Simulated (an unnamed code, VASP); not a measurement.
SiO2 in VASP and in the unnamed code

```
Si O
1.0
     4.93290    0.00000    0.00000
     0.00000    4.93290    0.00000
     0.00000    0.00000    6.46450
Si O
4 8
Direct
  0.81690 0.81690 0.50000
  0.68310 0.31690 0.25000
  0.18310 0.18310 0.00000
  0.31690 0.68310 0.75000
  0.26926 0.36366 0.79999
  0.13634 0.76926 0.54999
  0.73074 0.63634 0.29999
  0.86366 0.23074 0.04999
  0.76926 0.13634 0.45001
  0.63634 0.73074 0.70001
  0.23074 0.86366 0.95001
  0.36366 0.26926 0.20001
```

Alike in both runs: task electric field gradients; functional PBE; k mesh 4 × 4 × 3; occupations fermi-dirac, width 0.02 eV; no spin polarisation.

|  | VASP | unnamed code |
| --- | --- | --- |
| version | VASP 6.6.1 | unnamed code |
| potentials or method | VASP PAW PBE potentials, release 64 (Si, O) | plane-wave PAW, scalar-relativistic |
| plane-wave cutoff (eV) | 520 | 420 |
| valence electrons in the cell | 64 | 64 |

The unnamed code gave:

```
gap on the k mesh at the Fermi level (eV)                     : 5.65
pressure (GPa)                                                : 2.7
traceless stress, the component that is largest in VASP (GPa) : 1.61
rms of the force components (eV/Å)                            : 0.005
size of Vzz on the site where it differs most (V/Å²)          : 93.5
```

Estimate VASP's values.

gap on the k mesh at the Fermi level (eV): 5.66; pressure (GPa): 2.9; traceless stress, the component that is largest in VASP (GPa): 1.56; rms of the force components (eV/Å): 0.010; size of Vzz on the site where it differs most (V/Å²): 87.0.

Atom by atom the forces differ by 0.010 eV/Å (rms over components).

Time and hardware:

|  | VASP | unnamed code |
| --- | --- | --- |
| wall time | not given | 15 s |
| run on | 1 core | 1 thread |
| processor | virtual AMD Turin | Intel Xeon Platinum 8375C (Ice Lake) |
| launch command | `mpirun -np 1 vasp_std > vasp.out` | `dft run input.yaml --threads 1 --pin off --max-ram 3072MiB --backend cpu --events-out ev --progress --plain --runs-dir out` |

Each time is that of a single run on a host shared with other jobs, which can slow it. A run may also have computed things that aren't shown. The unnamed code was a development build. These times show the scale of the cost.
